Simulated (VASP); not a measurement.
# V2O5 (P6mm) in VASP: a series of runs

Runs on V2O5. Level: PBE. Tasks: single point.

Everything below comes from runs of VASP 6.6.1. Logs are shortened: lines on timing, memory, paths and dates and some standing lists are left out, and cuts for length are marked.

## (1) The cell of the first run

Symmetry: P6mm, No. 183, hexagonal system. Conventional cell: a = 5.900 Å, b = 5.900 Å, c = 4.856 Å, α = 90.00°, β = 90.00°, γ = 120.00°. Within 2.1 Å of V (site symmetry 3m) lie 4 O at 1.59 to 1.78 Å. Within 2.1 Å of O (site symmetry 3m) lie 1 V at 1.59 Å. O (site symmetry 2mm) has 2 V at 1.78 Å within 2.4 Å.

The cell was built from a structure type or drawn by symmetry, and may not be a known phase.

## (2) Single point, PBE

Input file INCAR:

```
PREC = Accurate
ENCUT = 520
EDIFF = 1E-6
ISMEAR = 0
SIGMA = 0.02
LREAL = False
LASPH = True
NELM = 80
ALGO = Normal
ISIF = 2
LWAVE = False
LCHARG = False
GGA = PE
NBANDS = 37
```

Input file KPOINTS:

```
Automatic mesh
0
Gamma
  6 6 6
```

Input file POSCAR:

```
V2O5
1.0
    5.8999970351      0.0000000000      0.0000000000
   -2.9499985175      5.1095473146      0.0000000000
    0.0000000000      0.0000000000      4.8557798133
V O
2 5
Direct
    0.3333333333      0.6666666667      0.5738894421
    0.6666666667      0.3333333333      0.5738894421
    0.3333333333      0.6666666667      0.9007503448
    0.0000000000      0.5000000000      0.4647476879
    0.5000000000      0.5000000000      0.4647476879
    0.5000000000      0.0000000000      0.4647476879
    0.6666666667      0.3333333333      0.9007503448
```

Potentials or basis: VASP PAW PBE potentials, release 64 (V_sv, O).

Started as:

```bash
cat potpaw_PBE.64/V_sv/POTCAR potpaw_PBE.64/O/POTCAR > POTCAR
mpirun -np 1 vasp_std > vasp.out
```

OUTCAR:

```text
PREC = Accurate
   ENCUT = 520
   EDIFF = 1E-6
   ISMEAR = 0
   LREAL = False
   LASPH = True
   NELM = 80
   ISIF = 2
   GGA = PE

 ion  position               nearest neighbor table
   1  0.333  0.667  0.574-   3 1.59   6 1.78   4 1.78   5 1.78
   2  0.667  0.333  0.574-   7 1.59   6 1.78   4 1.78   5 1.78
   3  0.333  0.667  0.901-   1 1.59
   4  0.000  0.500  0.465-   1 1.78   2 1.78
   5  0.500  0.500  0.465-   1 1.78   2 1.78
   6  0.500  0.000  0.465-   1 1.78   2 1.78
   7  0.667  0.333  0.901-   2 1.59

  LATTYP: Found a hexagonal cell.
 ALAT       =     5.8999970351
 C/A-ratio  =     0.8230139413

  Lattice vectors:

 A1 = (   5.8999970351,   0.0000000000,   0.0000000000)
 A2 = (  -2.9499985175,   5.1095473146,   0.0000000000)
 A3 = (   0.0000000000,   0.0000000000,   4.8557798133)

Analysis of symmetry for initial positions (statically):
=====================================================================
 Subroutine PRICEL returns:
 Original cell was already a primitive cell.

 Routine SETGRP: Setting up the symmetry group for a
 hexagonal supercell.

 Subroutine GETGRP returns: Found 12 space group operations
 (whereof 12 operations were pure point group operations)
 out of a pool of 24 trial point group operations.

The static configuration has the point symmetry C_6v.

Analysis of symmetry for dynamics (positions and initial velocities):
=====================================================================
 Subroutine PRICEL returns:
 Original cell was already a primitive cell.

 Routine SETGRP: Setting up the symmetry group for a
 hexagonal supercell.

 Subroutine GETGRP returns: Found 12 space group operations
 (whereof 12 operations were pure point group operations)
 out of a pool of 24 trial point group operations.

The dynamic configuration has the point symmetry C_6v.

 Subroutine INISYM returns: Found 12 space group operations
 (whereof 12 operations are pure point group operations),
 and found     1 'primitive' translations

----------------------------------------------------------------------------------------

                                     Primitive cell

  volume of cell :     146.3839
[... 98 lines left out ...]
   NELM   =     80;   NELMIN=  2; NELMDL= -5     # of ELM steps
   EDIFF  = 0.1E-05   stopping-criterion for ELM
   LREAL  =      F    real-space projection
   EDIFFG = 0.1E-04   stopping-criterion for IOM
   NSW    =      0    number of steps for IOM
   IBRION =     -1    ionic relax: 0-MD 1-quasi-New 2-CG
   NFREE  =      0    steps in history (QN), initial steepest desc. (CG)
   ISIF   =      2    stress and relaxation
   ISYM   =      2    0-nonsym 1-usesym 2-fastsym
   POTIM  = 0.5000    time-step for ionic-motion
   TEBEG  =    0.0;   TEEND  =   0.0 temperature during run
   PSTRESS=    0.0 pullay stress
   NELECT =      56.0000    total number of electrons
   NUPDOWN=      -1.0000    fix difference up-down
   EMIN   =  10.00;   EMAX   =-10.00  energy-range for DOS
   EFERMI =   0.00;   METHOD = LEGACY
   ISMEAR =     0;   SIGMA  =   0.02  broadening in eV -4-tet -1-fermi 0-gaus
   EFERMI_NEDOS =   21; number of points for ismear=-14 and -15
   IALGO  =     38    algorithm
   IMIX   =      4    mixing-type and parameters
     AMIX     =   0.40;   BMIX     =  1.00
     AMIX_MAG =   1.60;   BMIX_MAG =  1.00
  volume/ion in A,a.u.               =      20.91       141.12
  Fermi-wavevector in a.u.,A,eV,Ry     =   1.188429  2.245804 19.216360  1.412363
  Thomas-Fermi vector in A             =   2.324558
   LORBIT       =      0    0 simple, 1 ext, 2 COOP (PROOUT), +10 PAW based schemes
   GGA     = PE    functional components
   LHFCALC =     F    Hartree Fock is set to
   AEXX    =    0.0000 exact exchange contribution
   IVDW    =     0    specifies the selected vdW correction
   LEPSILON=     F    determine dielectric tensor
   LRPA    =     F    only Hartree local field effects (RPA)
 non-spin polarized calculation
 Gauss-broadening in eV      SIGMA  =   0.02
  energy-cutoff  :      520.00
  volume of cell :      146.38
 maximum number of plane-waves:      3966
 NGX is ok and might be reduce to    48
   NGX = 21   NGY = 21   NGZ = 19

 number of electron      55.9999998 magnetization

 Free energy of the ion-electron system (eV)
  ---------------------------------------------------
  ext. energy  EPLUGINS =         0.00000000
  ---------------------------------------------------
  free energy    TOTEN  =       -58.95794809 eV

  energy without entropy =      -58.95794809  energy(sigma->0) =      -58.95794809

 E-fermi :  -2.5167     XC(G=0):  -7.1000

 val. band max:       -2.7495345773   @ k =   0.5000   0.0000   0.5000
 cond. band min:       0.0168612763   @ k =   0.3333   0.3333   0.0000
 fundamental gap:      2.7663958537
 Fermi energy:        -2.5166659483

 k-point     1 :       0.0000    0.0000    0.0000
  band No.  band energies     occupation
      1     -66.1644      2.00000
      2     -66.1577      2.00000
      3     -40.2099      2.00000
      4     -40.1993      2.00000
      5     -40.1090      2.00000
      6     -40.1090      2.00000
[... 949 lines left out ...]
     36       3.6162      0.00000
     37       3.6167      0.00000

 [... further k-points ...]

------------------------ aborting loop because EDIFF is reached ----------------------------------------

  FORCE on cell =-STRESS in cart. coord.  units (eV):
  Direction    XX          YY          ZZ          XY          YZ          ZX
  --------------------------------------------------------------------------------------
  -------------------------------------------------------------------------------------
  Total        0.3757578      0.3757578      1.4452360      0.0000000      0.0000000     -0.0000000
  in kB        4.1126839      4.1126839     15.8181662      0.0000000      0.0000000     -0.0000000
  external PRESSURE =       8.0145114 kB  Pullay stress =       0.0000000 kB

 VOLUME and BASIS-vectors are now :
 -----------------------------------------------------------------------------
  energy-cutoff  :      520.00
  volume of cell :      146.38
      direct lattice vectors                 reciprocal lattice vectors
     5.899997035  0.000000000  0.000000000     0.169491611  0.097856027  0.000000000
    -2.949998518  5.109547315  0.000000000     0.000000000  0.195712054  0.000000000
     0.000000000  0.000000000  4.855779813     0.000000000  0.000000000  0.205940145

 POSITION                                       TOTAL-FORCE (eV/Angst)
 -----------------------------------------------------------------------------------
     -0.00000      3.40636      2.78668         0.000000     -0.000000     -0.417048
      2.95000      1.70318      2.78668        -0.000000      0.000000     -0.417048
     -0.00000      3.40636      4.37385        -0.000000     -0.000000      0.464454
     -1.47500      2.55477      2.25671         0.000000     -0.000000     -0.031604
      1.47500      2.55477      2.25671         0.000000     -0.000000     -0.031604
      2.95000      0.00000      2.25671         0.000000     -0.000000     -0.031604
      2.95000      1.70318      4.37385         0.000000      0.000000      0.464454
 -----------------------------------------------------------------------------------
    total drift:                                0.000000      0.000000      0.004319

  FREE ENERGIE OF THE ION-ELECTRON SYSTEM (eV)
  ---------------------------------------------------
  free  energy   TOTEN  =       -58.9579480916 eV

  energy  without entropy=      -58.9579480916  energy(sigma->0) =      -58.95794809
```

OSZICAR:

```text
N       E                     dE             d eps       ncg     rms          rms(c)
DAV:   1     0.649630488471E+03    0.64963E+03   -0.32161E+04  2384   0.143E+03
DAV:   2    -0.197719959425E+02   -0.66940E+03   -0.65273E+03  2668   0.417E+02
DAV:   3    -0.789121165148E+02   -0.59140E+02   -0.58829E+02  2316   0.135E+02
[... 11 lines left out ...]
DAV:  15    -0.589580910656E+02    0.32710E-03   -0.34090E-03  2831   0.488E-01    0.164E-01
DAV:  16    -0.589579706010E+02    0.12046E-03   -0.50765E-04  2277   0.214E-01    0.231E-02
DAV:  17    -0.589579592213E+02    0.11380E-04   -0.74868E-05  2916   0.644E-02    0.481E-02
DAV:  18    -0.589579488953E+02    0.10326E-04   -0.18535E-05  2610   0.404E-02    0.782E-03
DAV:  19    -0.589579480916E+02    0.80371E-06   -0.32375E-06  1896   0.105E-02
   1 F= -.58957948E+02 E0= -.58957948E+02  d E =-.211596E-62
```

Run time: 2.9 min. Hardware: 1 thread of Intel Xeon Platinum 8259CL at 2.50GHz (Skylake/Cascade Lake), shared host; peak memory 0.33 GiB.

Results:

* Free energy: -58.9579 eV
* Pressure: 0.8 GPa
* Largest force: 0.464 eV/Å
* Band gap on the k mesh: 2.77 eV (least direct gap 2.88 eV)

Forces in eV/Å, atoms in the order of the input:
```
V    0.000  0.000 -0.417
V    0.000  0.000 -0.417
O    0.000  0.000  0.464
O    0.000  0.000 -0.032
O    0.000  0.000 -0.032
O    0.000  0.000 -0.032
O    0.000  0.000  0.464
```

Stress tensor (GPa, compression positive):
```
0.41 0.00 0.00
0.00 0.41 0.00
0.00 0.00 1.58
```

Levels at points of the mesh, in eV from the valence-band top:
```csv
k point,band 25,band 26,band 27,band 28,band 29,band 30,band 31,band 32
"(0.00, 0.00, 0.00)",-0.85,-0.63,-0.63,-0.24,3.35,3.35,4.26,4.26
"(0.50, 0.00, 0.00)",-0.78,-0.71,-0.62,-0.28,2.87,3.47,4.13,4.30
"(0.00, 0.00, 0.50)",-0.66,-0.26,-0.26,-0.23,3.37,3.37,4.25,4.25
"(0.50, 0.00, 0.50)",-0.61,-0.31,-0.15,0.00,2.99,3.55,4.17,4.37
```

## (3) Single point, PBE, collinear spin, antiferromagnetic start

This run uses another cell than the first one, of 20.36 Å³/atom.

Input file INCAR:

```
SYSTEM = V2O5
  PREC = Accurate
  ENCUT = 520
  EDIFF = 1E-6
  ISMEAR = 0
  SIGMA = 0.1
  LREAL = .False.
  LASPH = .True.
  NELM = 150
  ALGO = Normal
  ISIF = 2
  LWAVE = .False.
  LCHARG = .False.
  ISPIN = 2
  MAGMOM = -2 2 0 0 0 0 0
  LORBIT = 11
  LMAXMIX = 4
  GGA = PE
  NBANDS = 41
```

Input file KPOINTS:

```
regular mesh
0
Gamma
  3 3 4
  0 0 0
```

Input file POSCAR:

```
V2O5
1.0
    5.9084696056      0.0000000000      0.0000000000
   -2.9542348028      5.1168847760      0.0000000000
    0.0000000000      0.0000000000      4.7133684144
V O
2 5
Direct
    0.3333333333      0.6666666667      0.5715564076
    0.6666666667      0.3333333333      0.5715602228
    0.3333333333      0.6666666667      0.9084718720
   -0.0000002669      0.4999998666      0.4611553594
    0.5000001334      0.4999998666      0.4611553594
    0.5000001334      0.0000002669      0.4611553594
    0.6666666667      0.3333333333      0.9084756892
```

Potentials or basis: VASP PAW PBE potentials, release 64 (V_sv, O).

Started as:

```bash
cat potpaw_PBE.64/V_sv/POTCAR potpaw_PBE.64/O/POTCAR > POTCAR
mpirun -np 1 vasp_std > vasp.out
```

OUTCAR:

```text
SYSTEM = V2O5
   PREC = Accurate
   ENCUT = 520
   EDIFF = 1E-6
   ISMEAR = 0
   LREAL = .False.
   LASPH = .True.
   NELM = 150
   ISIF = 2
   ISPIN = 2
   LORBIT = 11
   GGA = PE

 ion  position               nearest neighbor table
   1  0.333  0.667  0.572-   3 1.59   4 1.78   5 1.78   6 1.78
   2  0.667  0.333  0.572-   7 1.59   4 1.78   6 1.78   5 1.78
   3  0.333  0.667  0.908-   1 1.59
   4  1.000  0.500  0.461-   1 1.78   2 1.78
   5  0.500  0.500  0.461-   1 1.78   2 1.78
   6  0.500  0.000  0.461-   1 1.78   2 1.78
   7  0.667  0.333  0.908-   2 1.59

  LATTYP: Found a hexagonal cell.
 ALAT       =     5.9084696056
 C/A-ratio  =     0.7977308388

  Lattice vectors:

 A1 = (   5.9084696056,   0.0000000000,   0.0000000000)
 A2 = (  -2.9542348028,   5.1168847760,   0.0000000000)
 A3 = (   0.0000000000,   0.0000000000,   4.7133684144)

Analysis of symmetry for initial positions (statically):
[... 977 lines left out ...]
  Total        0.3993887      0.3993887      1.6298786      0.0000000     -0.0000000      0.0000000
  in kB        4.4904960      4.4904960     18.3254147      0.0000000     -0.0000000      0.0000000
  external PRESSURE =       9.1021356 kB  Pullay stress =       0.0000000 kB

 VOLUME and BASIS-vectors are now :
 -----------------------------------------------------------------------------
  energy-cutoff  :      520.00
  volume of cell :      142.50
      direct lattice vectors                 reciprocal lattice vectors
     5.908469606  0.000000000  0.000000000     0.169248565  0.097715704  0.000000000
    -2.954234803  5.116884776  0.000000000     0.000000000  0.195431409  0.000000000
     0.000000000  0.000000000  4.713368414     0.000000000  0.000000000  0.212162494

 POSITION                                       TOTAL-FORCE (eV/Angst)
 -----------------------------------------------------------------------------------
     -0.00000      3.41126      2.69396         0.000000     -0.000000     -0.411934
      2.95423      1.70563      2.69397         0.000000      0.000000     -0.411934
     -0.00000      3.41126      4.28196         0.000000     -0.000000      0.456270
      4.43135      2.55844      2.17360        -0.000000     -0.000000     -0.029558
      1.47712      2.55844      2.17360         0.000000     -0.000000     -0.029558
      2.95423      0.00000      2.17360         0.000000     -0.000000     -0.029558
      2.95423      1.70563      4.28198         0.000000     -0.000000      0.456270
 -----------------------------------------------------------------------------------
    total drift:                                0.000001     -0.000001     -0.003013

  FREE ENERGIE OF THE ION-ELECTRON SYSTEM (eV)
  ---------------------------------------------------
  free  energy   TOTEN  =       -58.9546477428 eV

  energy  without entropy=      -58.9546477428  energy(sigma->0) =      -58.95464774

 total charge

# of ion       s       p       d       tot
------------------------------------------
    1        2.388   6.414   3.279  12.081
    2        2.388   6.414   3.279  12.081
    3        1.612   3.344   0.000   4.956
    4        1.580   3.459   0.000   5.039
    5        1.580   3.459   0.000   5.039
    6        1.580   3.459   0.000   5.039
    7        1.612   3.344   0.000   4.956
--------------------------------------------------
tot         12.738  29.892   6.558  49.189

 magnetization (x)

# of ion       s       p       d       tot
------------------------------------------
    1        0.000  -0.000   0.000   0.000
    2       -0.000   0.000  -0.000  -0.000
    3       -0.000  -0.000   0.000  -0.000
    4        0.000   0.000   0.000   0.000
    5        0.000   0.000   0.000   0.000
    6        0.000   0.000   0.000   0.000
    7        0.000   0.000   0.000   0.000
--------------------------------------------------
tot          0.000   0.000   0.000   0.000
```

stdout:

```text
POSCAR found type information on POSCAR V O
 POSCAR found :  2 types and       7 ions
 scaLAPACK will be used
 LDA part: xc-table for (Slater+PW92), standard interpolation
 POSCAR, INCAR and KPOINTS ok, starting setup
 FFT: planning ... GRIDC
 FFT: planning ... GRID_SOFT
 FFT: planning ... GRID
 WAVECAR not read
 entering main loop
```

Run time: 2.4 min. Hardware: 1 thread of Intel Xeon Platinum 8259CL at 2.50GHz (Skylake/Cascade Lake), shared host; peak memory 0.35 GiB.

Results:

| Property | Result |
| --- | --- |
| Free energy | -58.9546 eV |
| Pressure | 0.9 GPa |
| Largest force | 0.456 eV/Å |
| Band gap on the k mesh | 2.70 eV (least direct gap 2.85 eV) |
| Net moment | 0.00 μB per cell |
| Valence electrons inside the program's atomic spheres | V 12.08; O 4.96, 5.04 (each value once) |

Forces on the atoms (eV/Å):
```
V    0.000  0.000 -0.412
V    0.000  0.000 -0.412
O    0.000  0.000  0.456
O    0.000  0.000 -0.030
O    0.000  0.000 -0.030
O    0.000  0.000 -0.030
O    0.000  0.000  0.456
```

Stress tensor (GPa, compression positive):
```
0.45 0.00 0.00
0.00 0.45 0.00
0.00 0.00 1.83
```

Caveat: an odd mesh through Γ misses points on the zone boundary, where band edges can lie.

## (4) Single point, PBE, collinear spin, antiferromagnetic start

This run uses another cell than the first one, of 25.46 Å³/atom.

Input file INCAR:

```
SYSTEM = V2O5
PREC = Accurate
ENCUT = 520
EDIFF = 1E-6
ISMEAR = 0
SIGMA = 0.1
LREAL = .FALSE.
LASPH = .TRUE.
NELM = 150
ALGO = Normal
ISIF = 2
LWAVE = .FALSE.
LCHARG = .FALSE.
ISPIN = 2
MAGMOM = -2 2 0 0 0 0 0
LORBIT = 11
LMAXMIX = 4
GGA = PE
NBANDS = 41
```

Input file KPOINTS:

```
Automatic mesh
0
G
  3 3 4
  0 0 0
```

Input file POSCAR:

```
V2O5
1.0
    6.9926752600      0.0000000000      0.0000000000
   -3.4963376300      6.0558344100      0.0000000000
    0.0000000000      0.0000000000      4.2080885900
V O
2 5
Direct
    0.3333333300      0.6666666700      0.5000000000
    0.6666666700      0.3333333300      0.5000000000
    0.3333333300      0.6666666700      0.9168268500
    0.0000000000      0.5000000000      0.5032921900
    0.5000000000      0.5000000000      0.5032921900
    0.5000000000      0.0000000000      0.5032921900
    0.6666666700      0.3333333300      0.9168268500
```

Started as:

```bash
cat potpaw_PBE.64/V_sv/POTCAR potpaw_PBE.64/O/POTCAR > POTCAR
mpirun -np 1 vasp_std > vasp.out
```

Run time: 3.3 min. Hardware: 1 thread of Intel Xeon Platinum 8259CL at 2.50GHz (Skylake/Cascade Lake), shared host; peak memory 0.39 GiB.

The run converged. Its results:

| Item | Value |
| --- | --- |
| Free energy | -53.7156 eV |
| Pressure | -18.3 GPa |
| Largest force | 5.076 eV/Å |
| Band gap on the k mesh | 0.54 eV (least direct gap 0.55 eV) |
| Net moment | 0.00 μB per cell |
| Valence electrons inside the program's atomic spheres | V 11.21; O 4.87 |

Forces in eV/Å, atoms in the order of the input:
```
V    0.000  0.000  5.076
V    0.000  0.000  5.076
O    0.000  0.000 -2.844
O    0.000  0.000 -1.488
O    0.000  0.000 -1.488
O    0.000  0.000 -1.488
O    0.000  0.000 -2.844
```

Stress tensor (GPa, compression positive):
```
-19.12   0.00   0.00
  0.00 -19.12   0.00
  0.00   0.00 -16.77
```

Levels at points of the mesh, in eV from the valence-band top:
Spin up:
| k point | band 26 | band 27 | band 28 | band 29 | band 30 | band 31 |
| --- | --- | --- | --- | --- | --- | --- |
| (0.00, 0.00, 0.00) | -0.74 | -0.72 | -0.72 | 0.56 | 0.56 | 0.98 |
| (0.00, 0.00, 0.50) | -0.81 | -0.01 | -0.01 | 0.54 | 0.54 | 1.80 |
Spin down:
| k point | band 24 | band 25 | band 26 | band 27 | band 28 | band 29 | band 30 | band 31 | band 32 | band 33 |
| --- | --- | --- | --- | --- | --- | --- | --- | --- | --- | --- |
| (0.00, 0.00, 0.00) | -1.23 | -0.82 | -0.74 | -0.72 | -0.72 | 0.56 | 0.56 | 0.98 | 0.98 | 1.72 |
| (0.00, 0.00, 0.50) | -1.60 | -1.11 | -0.81 | -0.01 | -0.01 | 0.54 | 0.54 | 1.80 | 1.80 | 2.05 |

Caveat: the cell stands under tension; an odd mesh through Γ misses points on the zone boundary, where band edges can lie; forces of over 1 eV/Å act on the atoms, so gaps and moduli don't describe the material at rest.

## (5) The runs side by side

```csv
spin,cell,k mesh,smearing,gap on the mesh (eV),pressure (GPa),moment (μB),largest force (eV/Å)
off,"a = 5.900, b = 5.900, c = 4.856 Å, angles 90.0, 90.0, 120.0°, 7 atoms, atomic positions A",6 × 6 × 6,gaussian 0.02 eV,2.77,0.8,-,0.46
"collinear, antiferromagnetic start","a = 5.908, b = 5.908, c = 4.713 Å, angles 90.0, 90.0, 120.0°, 7 atoms, atomic positions A",3 × 3 × 4,gaussian 0.1 eV,2.70,0.9,0.00,0.46
"collinear, antiferromagnetic start","a = 6.993, b = 6.993, c = 4.208 Å, angles 90.0, 90.0, 120.0°, 7 atoms, atomic positions B",3 × 3 × 4,gaussian 0.1 eV,0.54,-18.3,0.00,5.08
```

Alike in all rows: task single point; level PBE; potentials or basis VASP PAW PBE potentials, release 64 (V_sv, O); cutoff (eV) 520.

Caveats: an odd mesh through Γ misses points on the zone boundary, where band edges can lie (at least some runs); the cell stands under tension (at least some runs); forces of over 1 eV/Å act on the atoms, so gaps and moduli don't describe the material at rest (at least some runs).

Total energies depend on the potentials used, so only differences within one code and one set of settings carry meaning.
